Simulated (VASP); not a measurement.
# AlN in VASP: notebook

AlN is run at these levels: PBE+D3(BJ); tasks: single point.

All numbers are computed with VASP 6.6.1; they aren't measurements. Logs are shortened: lines on timing, memory, paths and dates and some standing lists are left out, and cuts for length are marked.

## (1) The cell of the first run

The cell holds a slab with vacuum, 4 atoms: a = 3.121 Å, b = 3.121 Å, c = 17.500 Å, α = 90.00°, β = 90.00°, γ = 120.00°.

## (2) Single point, PBE+D3(BJ) (layers slid over each other)

Contents of INCAR:

```
SYSTEM = AlN
  PREC = Accurate
  ENCUT = 520
  EDIFF = 1E-6
  ISMEAR = 0
  SIGMA = 0.05
  LREAL = .False.
  LASPH = .True.
  NELM = 120
  ALGO = Normal
  ISIF = 2
  LWAVE = .False.
  LCHARG = .True.
  LDIPOL = .True.
  IDIPOL = 3
  DIPOL = 0.5 0.5 0.366
  GGA = PE
  IVDW = 12
  LELF = .True.
  LVHAR = .True.
  LVACPOTAV = .True.
  NBANDS = 16
  GGA_COMPAT = .False.
  NELMDL = -8
```

Contents of KPOINTS:

```
Automatic mesh
0
Gamma
  9 9 1
  0 0 0
```

Contents of POSCAR:

```
AlN
1.0
    3.1210850423      0.0000000000      0.0000000000
   -1.5605425212      2.7029389340      0.0000000000
    0.0000000000      0.0000000000     17.5000000000
Al N
2 2
Direct
    0.3333333333      0.6666666667      0.2571428571
    0.3333333333      0.8333333333      0.4742857143
    0.6666666667      0.3333333333      0.2571428571
    0.6666666667      0.5000000000      0.4742857143
```

Potentials or basis: VASP PAW PBE potentials, release 64 (Al, N).

Started as:

```console
$ cat potpaw_PBE.64/Al/POTCAR potpaw_PBE.64/N/POTCAR > POTCAR
$ mpirun -np 1 vasp_std > vasp.out
```

OUTCAR:

```text
SYSTEM = AlN
   PREC = Accurate
   ENCUT = 520
   EDIFF = 1E-6
   ISMEAR = 0
   LREAL = .False.
   LASPH = .True.
   NELM = 120
   ISIF = 2
   GGA = PE
   IVDW = 12
   NELMDL = -8
 IVDW          = 12

 ion  position               nearest neighbor table
   1  0.333  0.667  0.257-   3 1.80   3 1.80   3 1.80
   2  0.333  0.833  0.474-   4 1.80   4 1.80   4 1.80
   3  0.667  0.333  0.257-   1 1.80   1 1.80   1 1.80
   4  0.667  0.500  0.474-   2 1.80   2 1.80   2 1.80

  LATTYP: Found a hexagonal cell.
 ALAT       =     3.1210850423
 C/A-ratio  =     5.6070244043

  Lattice vectors:

 A1 = (   3.1210850423,   0.0000000000,   0.0000000000)
 A2 = (  -1.5605425212,   2.7029389340,   0.0000000000)
 A3 = (   0.0000000000,   0.0000000000,  17.5000000000)

Analysis of symmetry for initial positions (statically):
=====================================================================
 Subroutine PRICEL returns:
 Original cell was already a primitive cell.

 Routine SETGRP: Setting up the symmetry group for a
 hexagonal supercell.

 Subroutine GETGRP returns: Found  2 space group operations
 (whereof  1 operations were pure point group operations)
 out of a pool of 24 trial point group operations.

The static configuration has the point symmetry C_1 .
 The point group associated with its full space group is C_2 .

Analysis of symmetry for dynamics (positions and initial velocities):
=====================================================================
 Subroutine PRICEL returns:
 Original cell was already a primitive cell.

 Routine SETGRP: Setting up the symmetry group for a
 hexagonal supercell.

 Subroutine GETGRP returns: Found  2 space group operations
 (whereof  1 operations were pure point group operations)
 out of a pool of 24 trial point group operations.

The dynamic configuration has the point symmetry C_1 .
 The point group associated with its full space group is C_2 .

 Subroutine INISYM returns: Found  2 space group operations
 (whereof  1 operations are pure point group operations),
 and found     1 'primitive' translations

----------------------------------------------------------------------------------------

                                     Primitive cell

  volume of cell :     147.6318

  direct lattice vectors                    reciprocal lattice vectors
     3.121085042  0.000000000  0.000000000     0.320401395  0.184983831  0.000000000
    -1.560542521  2.702938934  0.000000000     0.000000000  0.369967663  0.000000000
     0.000000000  0.000000000 17.500000000     0.000000000  0.000000000  0.057142857
[... 96 lines left out ...]
   TEBEG  =    0.0;   TEEND  =   0.0 temperature during run
   PSTRESS=    0.0 pullay stress
   NELECT =      16.0000    total number of electrons
   NUPDOWN=      -1.0000    fix difference up-down
   EMIN   =  10.00;   EMAX   =-10.00  energy-range for DOS
   EFERMI =   0.00;   METHOD = LEGACY
   ISMEAR =     0;   SIGMA  =   0.05  broadening in eV -4-tet -1-fermi 0-gaus
   EFERMI_NEDOS =   21; number of points for ismear=-14 and -15
   IALGO  =     38    algorithm
   IMIX   =      4    mixing-type and parameters
     AMIX     =   0.40;   BMIX     =  1.00
     AMIX_MAG =   1.60;   BMIX_MAG =  1.00
  volume/ion in A,a.u.               =      36.91       249.07
  Fermi-wavevector in a.u.,A,eV,Ry     =   0.780527  1.474983  8.288984  0.609223
  Thomas-Fermi vector in A             =   1.883857
   LORBIT       =      0    0 simple, 1 ext, 2 COOP (PROOUT), +10 PAW based schemes
   GGA     = PE    functional components
   LHFCALC =     F    Hartree Fock is set to
   AEXX    =    0.0000 exact exchange contribution
   IVDW    =    12    specifies the selected vdW correction
   LEPSILON=     F    determine dielectric tensor
   LRPA    =     F    only Hartree local field effects (RPA)
 non-spin polarized calculation
 Gauss-broadening in eV      SIGMA  =   0.05
  energy-cutoff  :      520.00
  volume of cell :      147.63
 maximum number of plane-waves:      4006
   NGX = 11   NGY = 11   NGZ = 65

 dipolmoment           0.000000      0.000000      0.000122 electrons x Angstroem

 number of electron      15.9999999 magnetization

 dipolmoment           0.000000      0.000000     -0.000001 electrons x Angstroem

 Free energy of the ion-electron system (eV)
  ---------------------------------------------------
  ext. energy  EPLUGINS =         0.00000000
  ---------------------------------------------------
  free energy    TOTEN  =       -27.71793803 eV

  energy without entropy =      -27.71793803  energy(sigma->0) =      -27.71793803

 E-fermi :  -1.6899     XC(G=0):  -4.2619

 val. band max:       -1.9296240847   @ k =   0.3333   0.3333   0.0000
 cond. band min:       0.4003787499   @ k =   0.0000   0.0000   0.0000
 fundamental gap:      2.3300028346
 Fermi energy:        -1.6898740442

 k-point     1 :       0.0000    0.0000    0.0000
  band No.  band energies     occupation
      1     -15.8527      2.00000
      2     -15.7676      2.00000
      3      -4.8761      2.00000
      4      -3.9084      2.00000
      5      -2.8307      2.00000
      6      -2.8258      2.00000
[... 433 lines left out ...]
      3      -6.4727      2.00000
      4      -6.3384      2.00000
      5      -4.9277      2.00000
      6      -4.8380      2.00000
[... 8 lines left out ...]
     15       7.4371      0.00000
     16       7.9741      0.00000

 [... further k-points ...]

------------------------ aborting loop because EDIFF is reached ----------------------------------------

 Edisp (eV)   -0.51150

 E8    (eV) :    -0.2054

  FORCE on cell =-STRESS in cart. coord.  units (eV):
  Direction    XX          YY          ZZ          XY          YZ          ZX
  --------------------------------------------------------------------------------------
  -------------------------------------------------------------------------------------
  Total      -0.20821    -0.17296    -0.06143    -0.03053     0.21556    -0.12445
  in kB      -2.25965    -1.87702    -0.66672    -0.33137     2.33936    -1.35063
  external pressure =       -1.60 kB  Pullay stress =        0.00 kB

 VOLUME and BASIS-vectors are now :
 -----------------------------------------------------------------------------
  energy-cutoff  :      520.00
  volume of cell :      147.63
      direct lattice vectors                 reciprocal lattice vectors
     3.121085042  0.000000000  0.000000000     0.320401395  0.184983831  0.000000000
    -1.560542521  2.702938934  0.000000000     0.000000000  0.369967663  0.000000000
     0.000000000  0.000000000 17.500000000     0.000000000  0.000000000  0.057142857

 POSITION                                       TOTAL-FORCE (eV/Angst)
 -----------------------------------------------------------------------------------
     -0.00000      1.80196      4.50000         0.016639     -0.013894      0.055566
     -0.26009      2.25245      8.30000        -0.003712      0.021357     -0.055566
      1.56054      0.90098      4.50000         0.016078     -0.042775     -0.047459
      1.30045      1.35147      8.30000        -0.029005      0.035312      0.047459
 -----------------------------------------------------------------------------------
    total drift:                                0.000037      0.000023     -0.000027

  FREE ENERGIE OF THE ION-ELECTRON SYSTEM (eV)
  ---------------------------------------------------
  free  energy   TOTEN  =       -28.2294343746 eV

  energy  without entropy=      -28.2294343746  energy(sigma->0) =      -28.22943437

 vacuum level on the upper side and lower side of the slab         3.228         3.228
```

Run time: 56 s. Hardware: 1 thread of Intel Xeon 8481C, shared host; peak memory 0.29 GiB.

Results:

- Free energy: -28.2294 eV
- Largest force: 0.066 eV/Å
- Band gap on the k mesh: 2.33 eV (least direct gap 3.21 eV)
- Dispersion energy per atom: -0.128 eV

Forces in eV/Å, atoms in the order of the input:
```
Al   0.017 -0.014  0.056
Al  -0.004  0.021 -0.056
N    0.016 -0.043 -0.047
N   -0.029  0.035  0.047
```

Caveat: the cell differs from its parent crystal (layers slid over each other).

## (3) Single point, PBE+D3(BJ) (layers slid over each other)

Contents of INCAR:

```
SYSTEM = AlN
PREC = Accurate
ENCUT = 520
EDIFF = 1E-6
ISMEAR = 0
SIGMA = 0.05
LREAL = .False.
LASPH = .True.
NELM = 120
ALGO = Normal
ISIF = 2
LWAVE = .False.
LCHARG = .False.
LDIPOL = .True.
IDIPOL = 3
DIPOL = 0.5 0.5 0.366
GGA = PE
IVDW = 12
NBANDS = 16
GGA_COMPAT = .False.
NELMDL = -8
```

KPOINTS is that of step 2.

Contents of POSCAR:

```
AlN
1.0
    3.1210850423      0.0000000000      0.0000000000
   -1.5605425212      2.7029389340      0.0000000000
    0.0000000000      0.0000000000     17.5000000000
Al N
2 2
Direct
    0.3333333333      0.6666666667      0.2571428571
    0.3333333333      1.0000000000      0.4742857143
    0.6666666667      0.3333333333      0.2571428571
    0.6666666667      0.6666666667      0.4742857143
```

Potentials or basis: VASP PAW PBE potentials, release 64 (Al, N).

Started as:

```console
$ cat potpaw_PBE.64/Al/POTCAR potpaw_PBE.64/N/POTCAR > POTCAR
$ mpirun -np 1 vasp_std > vasp.out
```

OUTCAR:

```text
SYSTEM = AlN
   PREC = Accurate
   ENCUT = 520
   EDIFF = 1E-6
   ISMEAR = 0
   LREAL = .False.
   LASPH = .True.
   NELM = 120
   ISIF = 2
   GGA = PE
   IVDW = 12
   NELMDL = -8
 IVDW          = 12

 ion  position               nearest neighbor table
   1  0.333  0.667  0.257-   3 1.80   3 1.80   3 1.80
   2  0.333  0.000  0.474-   4 1.80   4 1.80   4 1.80
   3  0.667  0.333  0.257-   1 1.80   1 1.80   1 1.80
   4  0.667  0.667  0.474-   2 1.80   2 1.80   2 1.80

  LATTYP: Found a hexagonal cell.
 ALAT       =     3.1210850423
 C/A-ratio  =     5.6070244043

  Lattice vectors:

 A1 = (   3.1210850423,   0.0000000000,   0.0000000000)
 A2 = (  -1.5605425212,   2.7029389340,   0.0000000000)
 A3 = (   0.0000000000,   0.0000000000,  17.5000000000)

Analysis of symmetry for initial positions (statically):
=====================================================================
 Subroutine PRICEL returns:
 Original cell was already a primitive cell.

 Routine SETGRP: Setting up the symmetry group for a
 hexagonal supercell.

 Subroutine GETGRP returns: Found  2 space group operations
 (whereof  1 operations were pure point group operations)
 out of a pool of 24 trial point group operations.

The static configuration has the point symmetry C_1 .
 The point group associated with its full space group is C_2 .

Analysis of symmetry for dynamics (positions and initial velocities):
=====================================================================
 Subroutine PRICEL returns:
 Original cell was already a primitive cell.

 Routine SETGRP: Setting up the symmetry group for a
 hexagonal supercell.

 Subroutine GETGRP returns: Found  2 space group operations
 (whereof  1 operations were pure point group operations)
 out of a pool of 24 trial point group operations.

The dynamic configuration has the point symmetry C_1 .
 The point group associated with its full space group is C_2 .

 Subroutine INISYM returns: Found  2 space group operations
 (whereof  1 operations are pure point group operations),
 and found     1 'primitive' translations

----------------------------------------------------------------------------------------

                                     Primitive cell

  volume of cell :     147.6318

  direct lattice vectors                    reciprocal lattice vectors
     3.121085042  0.000000000  0.000000000     0.320401395  0.184983831  0.000000000
    -1.560542521  2.702938934  0.000000000     0.000000000  0.369967663  0.000000000
     0.000000000  0.000000000 17.500000000     0.000000000  0.000000000  0.057142857

  length of vectors
     3.121085042  3.121085042 17.500000000     0.369967663  0.369967663  0.057142857

  position of ions in fractional coordinates (direct lattice)
     0.333333333  0.666666667  0.257142857
     0.333333333  0.000000000  0.474285714
     0.666666667  0.333333333  0.257142857
     0.666666667  0.666666667  0.474285714

  ion indices of the primitive-cell ions
   primitive index   ion index
                 1           1
                 2           2
                 3           3
                 4           4

[... 50 lines left out ...]
 -0.222222 -0.444444  0.000000      4.000000
  0.444444  0.333333  0.000000      4.000000
   k-points           NKPTS =     25   k-points in BZ     NKDIM =     25   number of bands    NBANDS=     16
   number of dos      NEDOS =    301   number of ions     NIONS =      4
   total plane-waves  NPLWV =  80640
   dimension x,y,z NGX =    24 NGY =   24 NGZ =  140
   dimension x,y,z NGXF=    48 NGYF=   48 NGZF=  280
   ions per type =               2   2
   NGX,Y,Z   is equivalent  to a cutoff of  12.78, 12.78, 13.30 a.u.
   NGXF,Y,Z  is equivalent  to a cutoff of  25.57, 25.57, 26.60 a.u.
 SYSTEM =  AlN
   PREC   = accura    normal or accurate (medium, high low for compatibility)
   ISTART =      0    job   : 0-new  1-cont  2-samecut
   ICHARG =      2    charge: 1-file 2-atom 10-const
   ISPIN  =      1    spin polarized calculation?
   LNONCOLLINEAR =      F non collinear calculations
   LSORBIT =      F    spin-orbit coupling
   LASPH  =      T    aspherical Exc in radial PAW
   ENCUT  =  520.0 eV  38.22 Ry    6.18 a.u.   5.80  5.80 32.54*2*pi/ulx,y,z
   NELM   =    120;   NELMIN=  2; NELMDL= -8     # of ELM steps
   EDIFF  = 0.1E-05   stopping-criterion for ELM
   LREAL  =      F    real-space projection
   EDIFFG = 0.1E-04   stopping-criterion for IOM
   NSW    =      0    number of steps for IOM
   IBRION =     -1    ionic relax: 0-MD 1-quasi-New 2-CG
   NFREE  =      0    steps in history (QN), initial steepest desc. (CG)
   ISIF   =      2    stress and relaxation
   ISYM   =      2    0-nonsym 1-usesym 2-fastsym
   POTIM  = 0.5000    time-step for ionic-motion
   TEBEG  =    0.0;   TEEND  =   0.0 temperature during run
   PSTRESS=    0.0 pullay stress
   NELECT =      16.0000    total number of electrons
   NUPDOWN=      -1.0000    fix difference up-down
   EMIN   =  10.00;   EMAX   =-10.00  energy-range for DOS
   EFERMI =   0.00;   METHOD = LEGACY
   ISMEAR =     0;   SIGMA  =   0.05  broadening in eV -4-tet -1-fermi 0-gaus
   EFERMI_NEDOS =   21; number of points for ismear=-14 and -15
   IALGO  =     38    algorithm
   IMIX   =      4    mixing-type and parameters
     AMIX     =   0.40;   BMIX     =  1.00
     AMIX_MAG =   1.60;   BMIX_MAG =  1.00
  volume/ion in A,a.u.               =      36.91       249.07
  Fermi-wavevector in a.u.,A,eV,Ry     =   0.780527  1.474983  8.288984  0.609223
  Thomas-Fermi vector in A             =   1.883857
   LORBIT       =      0    0 simple, 1 ext, 2 COOP (PROOUT), +10 PAW based schemes
   GGA     = PE    functional components
   LHFCALC =     F    Hartree Fock is set to
   AEXX    =    0.0000 exact exchange contribution
   IVDW    =    12    specifies the selected vdW correction
   LEPSILON=     F    determine dielectric tensor
   LRPA    =     F    only Hartree local field effects (RPA)
 non-spin polarized calculation
 Gauss-broadening in eV      SIGMA  =   0.05
  energy-cutoff  :      520.00
  volume of cell :      147.63
 maximum number of plane-waves:      4006
   NGX = 11   NGY = 11   NGZ = 65

 dipolmoment           0.000000      0.000000      0.000125 electrons x Angstroem

 number of electron      15.9999999 magnetization

 dipolmoment           0.000000      0.000000     -0.000001 electrons x Angstroem

 Free energy of the ion-electron system (eV)
  ---------------------------------------------------
  ext. energy  EPLUGINS =         0.00000000
  ---------------------------------------------------
  free energy    TOTEN  =       -27.75515977 eV

  energy without entropy =      -27.75515977  energy(sigma->0) =      -27.75515977

 E-fermi :  -1.7635     XC(G=0):  -4.2623

 val. band max:       -2.0035855486   @ k =   0.3333   0.3333   0.0000
 cond. band min:       0.4295275996   @ k =   0.0000   0.0000   0.0000
 fundamental gap:      2.4331131482
 Fermi energy:        -1.7635480083

 k-point     1 :       0.0000    0.0000    0.0000
  band No.  band energies     occupation
      1     -15.8495      2.00000
      2     -15.7655      2.00000
      3      -4.8691      2.00000
      4      -3.9110      2.00000
      5      -2.8252      2.00000
      6      -2.8210      2.00000
[... 433 lines left out ...]
      3      -6.4411      2.00000
      4      -6.3589      2.00000
      5      -4.9089      2.00000
      6      -4.8465      2.00000
[... 8 lines left out ...]
     15       7.2081      0.00000
     16       7.9847      0.00000

 [... further k-points ...]

------------------------ aborting loop because EDIFF is reached ----------------------------------------

 vacuum level on the upper side and lower side of the slab       (xc-potential included)        -0.135        -0.136

 Edisp (eV)   -0.51146

 E8    (eV) :    -0.2054

  FORCE on cell =-STRESS in cart. coord.  units (eV):
  Direction    XX          YY          ZZ          XY          YZ          ZX
  --------------------------------------------------------------------------------------
  -------------------------------------------------------------------------------------
  Total      -0.15036    -0.04592    -0.39473    -0.09045     0.21125    -0.12196
  in kB      -1.63177    -0.49833    -4.28384    -0.98159     2.29259    -1.32363
  external pressure =       -2.14 kB  Pullay stress =        0.00 kB

 VOLUME and BASIS-vectors are now :
 -----------------------------------------------------------------------------
  energy-cutoff  :      520.00
  volume of cell :      147.63
      direct lattice vectors                 reciprocal lattice vectors
     3.121085042  0.000000000  0.000000000     0.320401395  0.184983831  0.000000000
    -1.560542521  2.702938934  0.000000000     0.000000000  0.369967663  0.000000000
     0.000000000  0.000000000 17.500000000     0.000000000  0.000000000  0.057142857

 POSITION                                       TOTAL-FORCE (eV/Angst)
 -----------------------------------------------------------------------------------
     -0.00000      1.80196      4.50000         0.029040     -0.006451      0.124805
      1.04036      0.00000      8.30000         0.008933      0.028375     -0.124805
      1.56054      0.90098      4.50000         0.003043     -0.049119     -0.029018
      1.04036      1.80196      8.30000        -0.041016      0.027195      0.029018
 -----------------------------------------------------------------------------------
    total drift:                                0.000109      0.000065     -0.000026

  FREE ENERGIE OF THE ION-ELECTRON SYSTEM (eV)
  ---------------------------------------------------
  free  energy   TOTEN  =       -28.2666213784 eV

  energy  without entropy=      -28.2666213784  energy(sigma->0) =      -28.26662138

 vacuum level on the upper side and lower side of the slab         3.139         3.139
```

OSZICAR:

```text
N       E                     dE             d eps       ncg     rms          rms(c)
DAV:   1     0.955180389533E+02    0.95518E+02   -0.57064E+03   800   0.751E+02
DAV:   2    -0.186979464875E+02   -0.11422E+03   -0.10152E+03  1144   0.172E+02
DAV:   3    -0.349121289298E+02   -0.16214E+02   -0.16022E+02  1056   0.720E+01
[... 16 lines left out ...]
DAV:  20    -0.277550880039E+02   -0.86571E-04   -0.39749E-06   928   0.101E-02    0.271E-03
DAV:  21    -0.277551525115E+02   -0.64508E-04   -0.84099E-06   872   0.117E-02    0.303E-03
DAV:  22    -0.277551584566E+02   -0.59451E-05   -0.53761E-07   744   0.422E-03    0.342E-04
DAV:  23    -0.277551595452E+02   -0.10886E-05   -0.71199E-08   768   0.152E-03    0.102E-04
DAV:  24    -0.277551597708E+02   -0.22568E-06   -0.13988E-08   728   0.592E-04
   1 F= -.28266621E+02 E0= -.28266621E+02  d E =-.681812E-13
```

It took 2.1 min on 1 thread of Intel Xeon 8481C, shared host; peak memory 0.29 GiB.

Results:

```yaml
Free_energy: -28.2666 eV
Largest_force: 0.128 eV/Å
Band_gap_on_the_k_mesh: 2.43 eV (least direct gap 3.24 eV)
Dispersion_energy_per_atom: -0.128 eV
```

Forces in eV/Å, atoms in the order of the input:
```
Al   0.029 -0.006  0.125
Al   0.009  0.028 -0.125
N    0.003 -0.049 -0.029
N   -0.041  0.027  0.029
```

Levels at points of the mesh, in eV from the valence-band top:
```csv
k point,band 5,band 6,band 7,band 8,band 9,band 10,band 11,band 12
"(0.00, 0.00, 0.00)",-0.82,-0.82,-0.81,-0.81,2.43,3.78,4.93,5.87
```

Caveat: the cell differs from its parent crystal (layers slid over each other).
